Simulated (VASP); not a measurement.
# Al (R-3m) in VASP: notebook

Al is run at these levels: PBE; tasks: single point.

All numbers are computed with VASP 6.6.1; they aren't measurements. Logs are shortened: lines on timing, memory, paths and dates and some standing lists are left out, and cuts for length are marked.

### Step 1. The cell of the first run

The structure is trigonal, space group R-3m (No. 166). Conventional cell: a = 5.764 Å, b = 5.764 Å, c = 1.765 Å, α = 90.00°, β = 90.00°, γ = 120.00°. Within 2.3 Å of Al (site symmetry -3m) lie 2 Al at 1.76 Å.

### Step 2. Single point, PBE

The input, INCAR:

```
  ALGO = Fast
  EDIFF = 1E-6
  ENCUT = 520
  GGA = PE
  ISIF = 2
  ISMEAR = 0
  LASPH = True
  LCHARG = True
  LELF = True
  LREAL = False
  LVHAR = True
  LWAVE = False
  NBANDS = 8
  NELM = 100
  PREC = Accurate
  SIGMA = 0.15
```

The input, KPOINTS:

```
k-points
0
Gamma
  28 28 28
```

The input, POSCAR:

```
Al
1.0
   -2.3775910395      1.6982793139      1.6982793139
    1.6982793139     -2.3775910395      1.6982793139
    1.6982793139      1.6982793139     -2.3775910395
Al
1
Direct
    0.0000000000      0.0000000000      0.0000000000
```

Potentials or basis: VASP PAW PBE potentials, release 64 (Al).

On the command line:

```bash
> cat potpaw_PBE.64/Al/POTCAR > POTCAR
> mpirun -np 1 vasp_std > vasp.out
```

OUTCAR:

```text
EDIFF = 1E-6
   ENCUT = 520
   GGA = PE
   ISIF = 2
   ISMEAR = 0
   LASPH = True
   LREAL = False
   NELM = 100
   PREC = Accurate

 ion  position               nearest neighbor table
   1  0.000  0.000  0.000-

  LATTYP: Found a trigonal (rhomboedric) cell.
 ALAT       =     3.3795331641
 COS(alpha) =    -0.4545454545

  Lattice vectors:

 A1 = (  -2.3775910395,   1.6982793139,   1.6982793139)
 A2 = (   1.6982793139,  -2.3775910395,   1.6982793139)
 A3 = (   1.6982793139,   1.6982793139,  -2.3775910395)

Analysis of symmetry for initial positions (statically):
=====================================================================
 Subroutine PRICEL returns:
 Original cell was already a primitive cell.

 Routine SETGRP: Setting up the symmetry group for a
 trigonal (rhombohedral) supercell.

 Subroutine GETGRP returns: Found 12 space group operations
 (whereof 12 operations were pure point group operations)
 out of a pool of 12 trial point group operations.

The static configuration has the point symmetry D_3d.

Analysis of symmetry for dynamics (positions and initial velocities):
=====================================================================
 Subroutine PRICEL returns:
 Original cell was already a primitive cell.

 Routine SETGRP: Setting up the symmetry group for a
 trigonal (rhombohedral) supercell.

 Subroutine GETGRP returns: Found 12 space group operations
 (whereof 12 operations were pure point group operations)
 out of a pool of 12 trial point group operations.

The dynamic configuration has the point symmetry D_3d.

 Subroutine INISYM returns: Found 12 space group operations
 (whereof 12 operations are pure point group operations),
 and found     1 'primitive' translations

----------------------------------------------------------------------------------------

                                     Primitive cell

  volume of cell :      16.9278

  direct lattice vectors                    reciprocal lattice vectors
    -2.377591039  1.698279314  1.698279314     0.163564247  0.408910618  0.408910618
     1.698279314 -2.377591039  1.698279314     0.408910618  0.163564247  0.408910618
     1.698279314  1.698279314 -2.377591039     0.408910618  0.408910618  0.163564247

  length of vectors
     3.379533164  3.379533164  3.379533164     0.600973419  0.600973419  0.600973419

  position of ions in fractional coordinates (direct lattice)
     0.000000000  0.000000000  0.000000000
[... 79 lines left out ...]
   NSW    =      0    number of steps for IOM
   IBRION =     -1    ionic relax: 0-MD 1-quasi-New 2-CG
   NFREE  =      0    steps in history (QN), initial steepest desc. (CG)
   ISIF   =      2    stress and relaxation
   ISYM   =      2    0-nonsym 1-usesym 2-fastsym
   POTIM  = 0.5000    time-step for ionic-motion
   TEBEG  =    0.0;   TEEND  =   0.0 temperature during run
   PSTRESS=    0.0 pullay stress
   NELECT =       3.0000    total number of electrons
   NUPDOWN=      -1.0000    fix difference up-down
   EMIN   =  10.00;   EMAX   =-10.00  energy-range for DOS
   EFERMI =   0.00;   METHOD = LEGACY
   ISMEAR =     0;   SIGMA  =   0.15  broadening in eV -4-tet -1-fermi 0-gaus
   EFERMI_NEDOS =   21; number of points for ismear=-14 and -15
   IALGO  =     68    algorithm
   IMIX   =      4    mixing-type and parameters
     AMIX     =   0.40;   BMIX     =  1.00
     AMIX_MAG =   1.60;   BMIX_MAG =  1.00
  volume/ion in A,a.u.               =      16.93       114.23
  Fermi-wavevector in a.u.,A,eV,Ry     =   0.919563  1.737722 11.505037  0.845596
  Thomas-Fermi vector in A             =   2.044771
   LORBIT       =      0    0 simple, 1 ext, 2 COOP (PROOUT), +10 PAW based schemes
   GGA     = PE    functional components
   LHFCALC =     F    Hartree Fock is set to
   AEXX    =    0.0000 exact exchange contribution
   IVDW    =     0    specifies the selected vdW correction
   LEPSILON=     F    determine dielectric tensor
   LRPA    =     F    only Hartree local field effects (RPA)
 non-spin polarized calculation
 RMM-DIIS sequential band-by-band and
 Gauss-broadening in eV      SIGMA  =   0.15
  energy-cutoff  :      520.00
  volume of cell :       16.93
 maximum number of plane-waves:       481
 NGX is ok and might be reduce to    28

 number of electron       3.0000000 magnetization

 Free energy of the ion-electron system (eV)
  ---------------------------------------------------
  ext. energy  EPLUGINS =         0.00000000
  ---------------------------------------------------
  free energy    TOTEN  =         1.43833107 eV

  energy without entropy =        1.44508020  energy(sigma->0) =        1.44170563

 E-fermi :   6.9606     XC(G=0):  -9.8280

 val. band max:        6.9563281798   @ k =  -0.3929  -0.4286   0.2500
 cond. band min:       6.9632014448   @ k =  -0.0714   0.5000   0.0714
 fundamental gap:      0.0068732650
 Fermi energy:         6.9605928123

 k-point     1 :       0.0000    0.0000    0.0000
  band No.  band energies     occupation
      1      -3.5254      2.00000
      2      10.8852      0.00000
      3      10.8852      0.00000
      4      13.8390      0.00000
      5      14.2864      0.00000
      6      14.2864      0.00000
      7      18.3236      0.00000
      8      35.5725      0.00000
[... 243 lines left out ...]
 k-point    24 :       0.3214    0.0357   -0.0000
  band No.  band energies     occupation
      1       2.7283      2.00000
      2      12.2734      0.00000
      3      13.9815      0.00000
      4      16.6441      0.00000
      5      19.3507      0.00000
      6      20.7620      0.00000
      7      22.0294      0.00000
      8      23.8518      0.00000

 [... further k-points ...]

------------------------ aborting loop because EDIFF is reached ----------------------------------------

  FORCE on cell =-STRESS in cart. coord.  units (eV):
  Direction    XX          YY          ZZ          XY          YZ          ZX
  --------------------------------------------------------------------------------------
  -------------------------------------------------------------------------------------
  Total        9.8032795      9.8032795      9.8032795     11.1780988     11.1780988     11.1780988
  in kB      927.8566293    927.8566293    927.8566293   1057.9799442   1057.9799442   1057.9799442
  external PRESSURE =     927.8566293 kB  Pullay stress =       0.0000000 kB

 VOLUME and BASIS-vectors are now :
 -----------------------------------------------------------------------------
  energy-cutoff  :      520.00
  volume of cell :       16.93
      direct lattice vectors                 reciprocal lattice vectors
    -2.377591039  1.698279314  1.698279314     0.163564247  0.408910618  0.408910618
     1.698279314 -2.377591039  1.698279314     0.408910618  0.163564247  0.408910618
     1.698279314  1.698279314 -2.377591039     0.408910618  0.408910618  0.163564247

 POSITION                                       TOTAL-FORCE (eV/Angst)
 -----------------------------------------------------------------------------------
      0.00000      0.00000      0.00000        -0.000000      0.000000     -0.000000
 -----------------------------------------------------------------------------------
    total drift:                               -0.000000     -0.000000     -0.000000

  FREE ENERGIE OF THE ION-ELECTRON SYSTEM (eV)
  ---------------------------------------------------
  free  energy   TOTEN  =         1.4383310701 eV

  energy  without entropy=        1.4450801967  energy(sigma->0) =        1.44170563
```

OSZICAR:

```text
N       E                     dE             d eps       ncg     rms          rms(c)
DAV:   1     0.305063211066E+01    0.30506E+01   -0.89098E+02 32816   0.207E+02
DAV:   2     0.126106126893E+01   -0.17896E+01   -0.16811E+01 46248   0.202E+01
DAV:   3     0.125069982389E+01   -0.10361E-01   -0.10346E-01 40432   0.180E+00
DAV:   4     0.125065484867E+01   -0.44975E-04   -0.44974E-04 48088   0.101E-01
DAV:   5     0.125065466256E+01   -0.18611E-06   -0.18592E-06 41744   0.398E-03    0.261E+00
RMM:   6     0.139802928481E+01    0.14737E+00   -0.31432E-02 32761   0.863E-01    0.142E+00
RMM:   7     0.143767171393E+01    0.39642E-01   -0.24013E-02 33162   0.818E-01    0.347E-01
RMM:   8     0.143837227820E+01    0.70056E-03   -0.17107E-03 35413   0.261E-01    0.120E-01
RMM:   9     0.143832765150E+01   -0.44627E-04   -0.33672E-04 37155   0.117E-01    0.582E-02
RMM:  10     0.143833547708E+01    0.78256E-05   -0.95087E-05 35687   0.507E-02    0.358E-02
RMM:  11     0.143833185001E+01   -0.36271E-05   -0.31304E-05 38171   0.349E-02    0.323E-02
RMM:  12     0.143833107007E+01   -0.77995E-06   -0.77701E-06 36223   0.148E-02
   1 F= 0.14383311E+01 E0= 0.14417056E+01  d E =-.674913E-02
```

Wall time 7.2 min (1 thread of Intel Xeon 6975P-C (Granite Rapids), shared host); peak memory 0.36 GiB.

Results:

```
Free energy            : 1.4383 eV
Pressure               : 92.8 GPa
Band gap on the k mesh : zero (an odd number of electrons rules out a gap without spin polarisation)
```

Caveat: the cell stands under pressure.

### Step 3. Single point, PBE

The input, INCAR:

```
ALGO = Fast
EDIFF = 1E-7
ENCUT = 520
GGA = PE
ISIF = 2
ISMEAR = 0
LASPH = True
LCHARG = False
LREAL = False
LWAVE = False
NBANDS = 8
NELM = 100
PREC = Accurate
SIGMA = 0.15
```

KPOINTS is that of step 2.

The input, POSCAR:

```
Al
1.0
   -1.9883930088      1.6378556395      1.6378556395
    1.6378556395     -1.9883930088      1.6378556395
    1.6378556395      1.6378556395     -1.9883930088
Al
1
Direct
    0.0000000000      0.0000000000      0.0000000000
```

Potentials or basis: VASP PAW PBE potentials, release 64 (Al).

On the command line:

```bash
> cat potpaw_PBE.64/Al/POTCAR > POTCAR
> mpirun -np 1 vasp_std > vasp.out
```

OUTCAR:

```text
EDIFF = 1E-7
   ENCUT = 520
   GGA = PE
   ISIF = 2
   ISMEAR = 0
   LASPH = True
   LREAL = False
   NELM = 100
   PREC = Accurate

 ion  position               nearest neighbor table
   1  0.000  0.000  0.000-

  LATTYP: Found a trigonal (rhomboedric) cell.
 ALAT       =     3.0526789790
 COS(alpha) =    -0.4110840653

  Lattice vectors:

 A1 = (  -1.9883930088,   1.6378556395,   1.6378556395)
 A2 = (   1.6378556395,  -1.9883930088,   1.6378556395)
 A3 = (   1.6378556395,   1.6378556395,  -1.9883930088)

Analysis of symmetry for initial positions (statically):
=====================================================================
 Subroutine PRICEL returns:
 Original cell was already a primitive cell.

 Routine SETGRP: Setting up the symmetry group for a
 trigonal (rhombohedral) supercell.

 Subroutine GETGRP returns: Found 12 space group operations
 (whereof 12 operations were pure point group operations)
 out of a pool of 12 trial point group operations.

The static configuration has the point symmetry D_3d.

[... 159 lines left out ...]
 E-fermi :   7.6178     XC(G=0): -10.0294

 val. band max:        7.6170297474   @ k =   0.2857   0.2500   0.0714
 cond. band min:       7.6217905590   @ k =  -0.4643   0.3929   0.3929
 fundamental gap:      0.0047608116
 Fermi energy:         7.6177587427

 k-point     1 :       0.0000    0.0000    0.0000
  band No.  band energies     occupation
      1      -3.2839      2.00000
      2      16.4629      0.00000
      3      16.4629      0.00000
      4      17.3347      0.00000
      5      17.8997      0.00000
      6      17.8997      0.00000
      7      21.5905      0.00000
      8      30.6275      0.00000
[... 243 lines left out ...]
 k-point    24 :       0.3214    0.0357    0.0000
  band No.  band energies     occupation
      1       1.0865      2.00000
      2      11.4738      0.00000
      3      15.2623      0.00000
      4      16.0653      0.00000
      5      17.8661      0.00000
      6      19.0554      0.00000
      7      21.4899      0.00000
      8      23.8703      0.00000

 [... further k-points ...]

------------------------ aborting loop because EDIFF is reached ----------------------------------------

  FORCE on cell =-STRESS in cart. coord.  units (eV):
  Direction    XX          YY          ZZ          XY          YZ          ZX
  --------------------------------------------------------------------------------------
  -------------------------------------------------------------------------------------
  Total        1.9586787      1.9586787      1.9586787      2.4491550      2.4491550      2.4491550
  in kB      185.3841915    185.3841915    185.3841915    231.8065834    231.8065834    231.8065834
  external PRESSURE =     185.3841915 kB  Pullay stress =       0.0000000 kB

 VOLUME and BASIS-vectors are now :
 -----------------------------------------------------------------------------
  energy-cutoff  :      520.00
  volume of cell :       16.93
      direct lattice vectors                 reciprocal lattice vectors
    -1.988393009  1.637855639  1.637855639     0.075091505  0.350858585  0.350858585
     1.637855639 -1.988393009  1.637855639     0.350858585  0.075091505  0.350858585
     1.637855639  1.637855639 -1.988393009     0.350858585  0.350858585  0.075091505

 POSITION                                       TOTAL-FORCE (eV/Angst)
 -----------------------------------------------------------------------------------
      0.00000      0.00000      0.00000         0.000000      0.000000      0.000000
 -----------------------------------------------------------------------------------
    total drift:                                0.000000      0.000000      0.000000

  FREE ENERGIE OF THE ION-ELECTRON SYSTEM (eV)
  ---------------------------------------------------
  free  energy   TOTEN  =        -3.0095279658 eV

  energy  without entropy=       -3.0044302739  energy(sigma->0) =       -3.00697912
```

OSZICAR:

```text
N       E                     dE             d eps       ncg     rms          rms(c)
DAV:   1    -0.155872653719E+01   -0.15587E+01   -0.86198E+02 32840   0.204E+02
DAV:   2    -0.304630458477E+01   -0.14876E+01   -0.14375E+01 46536   0.189E+01
DAV:   3    -0.305343840664E+01   -0.71338E-02   -0.71281E-02 40672   0.146E+00
DAV:   4    -0.305346092180E+01   -0.22515E-04   -0.22515E-04 47128   0.700E-02
DAV:   5    -0.305346099581E+01   -0.74008E-07   -0.73450E-07 41448   0.268E-03    0.178E+00
RMM:   6    -0.302493941103E+01    0.28522E-01   -0.21918E-03 32775   0.225E-01    0.106E+00
RMM:   7    -0.300978889935E+01    0.15151E-01   -0.47968E-03 35597   0.349E-01    0.758E-02
RMM:   8    -0.300953843534E+01    0.25046E-03   -0.45828E-04 34300   0.108E-01    0.398E-02
RMM:   9    -0.300952988684E+01    0.85485E-05   -0.72017E-05 36960   0.505E-02    0.457E-02
RMM:  10    -0.300952826590E+01    0.16209E-05   -0.17889E-05 36238   0.224E-02    0.503E-02
RMM:  11    -0.300952788756E+01    0.37833E-06   -0.39175E-06 38277   0.124E-02    0.150E-02
RMM:  12    -0.300952796577E+01   -0.78205E-07   -0.90507E-07 37872   0.516E-03
   1 F= -.30095280E+01 E0= -.30069791E+01  d E =-.509769E-02
```

stdout:

```text
POSCAR found type information on POSCAR Al
 POSCAR found :  1 types and       1 ions
 scaLAPACK will be used
 LDA part: xc-table for (Slater+PW92), standard interpolation
 POSCAR, INCAR and KPOINTS ok, starting setup
 FFT: planning ... GRIDC
 FFT: planning ... GRID_SOFT
 FFT: planning ... GRID
 WAVECAR not read
 entering main loop
```

Run time: 3 min. Hardware: 1 thread of Intel Xeon 6975P-C (Granite Rapids), shared host; peak memory 0.34 GiB.

Results:

| Quantity | Value |
| --- | --- |
| Free energy | -3.0095 eV |
| Pressure | 18.5 GPa |
| Band gap on the k mesh | zero (an odd number of electrons rules out a gap without spin polarisation) |

Levels at points of the mesh, in eV from the Fermi level:
| k point | band 1 | band 2 | band 3 | band 4 | band 5 |
| --- | --- | --- | --- | --- | --- |
| (0.00, 0.00, 0.00) | -10.90 | 8.85 | 8.85 | 9.72 | 10.28 |
| (0.50, 0.00, 0.00) | -2.85 | -0.95 | 7.11 | 8.24 | 9.56 |
| (0.50, 0.50, 0.00) | -5.84 | -4.95 | 4.62 | 5.71 | 17.19 |
| (0.50, 0.50, 0.50) | 0.30 | 3.72 | 3.72 | 3.89 | 3.89 |

Caveat: the cell stands under pressure.

### Step 4. Single point, PBE

The input, INCAR:

```
SYSTEM = Al
  ALGO = Fast
  EDIFF = 1E-6
  ENCUT = 520
  GGA = PE
  ISIF = 2
  ISMEAR = 0
  LASPH = .TRUE.
  LCHARG = .FALSE.
  LREAL = .FALSE.
  LWAVE = .FALSE.
  NBANDS = 8
  NELM = 100
  PREC = Accurate
  SIGMA = 0.15
```

The input, KPOINTS:

```
k-points
0
G
  28 28 28
  0 0 0
```

The input, POSCAR:

```
Al
1.0
   -1.2453339818      1.6396096054      1.6396096054
    1.6396096054     -1.2453339818      1.6396096054
    1.6396096054      1.6396096054     -1.2453339818
Al
1
Direct
    0.0000000000      0.0000000000      0.0000000000
```

On the command line:

```bash
> cat potpaw_PBE.64/Al/POTCAR > POTCAR
> mpirun -np 1 vasp_std > vasp.out
```

Wall time 1.9 min (1 thread of Intel Xeon 6975P-C (Granite Rapids), shared host); peak memory 0.32 GiB.

The run converged. Its results:

* Free energy: -3.4486 eV
* Pressure: 8.2 GPa
* Band gap on the k mesh: zero (an odd number of electrons rules out a gap without spin polarisation)

Stress tensor (GPa, compression positive):
```
 8.17 -3.89 -3.89
-3.89  8.17 -3.89
-3.89 -3.89  8.17
```

Levels at points of the mesh, in eV from the Fermi level:
```
           k point  band 1  band 2  band 3  band 4  band 5  band 6
(0.00, 0.00, 0.00)  -10.87    9.57    9.57   10.72   11.89   11.89
(0.50, 0.00, 0.00)   -5.28   -4.85    9.49   11.13   11.97   13.62
(0.50, 0.50, 0.00)   -2.87   -1.58    2.57    4.18   14.33   14.49
(0.50, 0.50, 0.50)    1.69    1.69    3.71    3.71    4.16    5.98
```

Caveat: the cell stands under pressure.

### Step 5. The runs side by side

| cell | further INCAR settings | gap on the mesh (eV) | pressure (GPa) |
| --- | --- | --- | --- |
| a = 3.380 Å, angles 117.0°, 1 atom | ALGO = Fast; EDIFF = 1e-06; NBANDS = 8 | none | 92.8 |
| a = 3.053 Å, angles 114.3°, 1 atom | ALGO = Fast; EDIFF = 1e-07; NBANDS = 8 | none | 18.5 |
| a = 2.632 Å, angles 101.6°, 1 atom | ALGO = Fast; EDIFF = 1e-06; NBANDS = 8 | none | 8.2 |

Alike in all rows: task single point; level PBE; potentials or basis VASP PAW PBE potentials, release 64 (Al); no spin polarisation; k mesh 28 × 28 × 28; cutoff (eV) 520; smearing gaussian 0.15 eV.

Caveats: the cell stands under pressure.

Absolute energies hang on the potentials; compare differences alone.
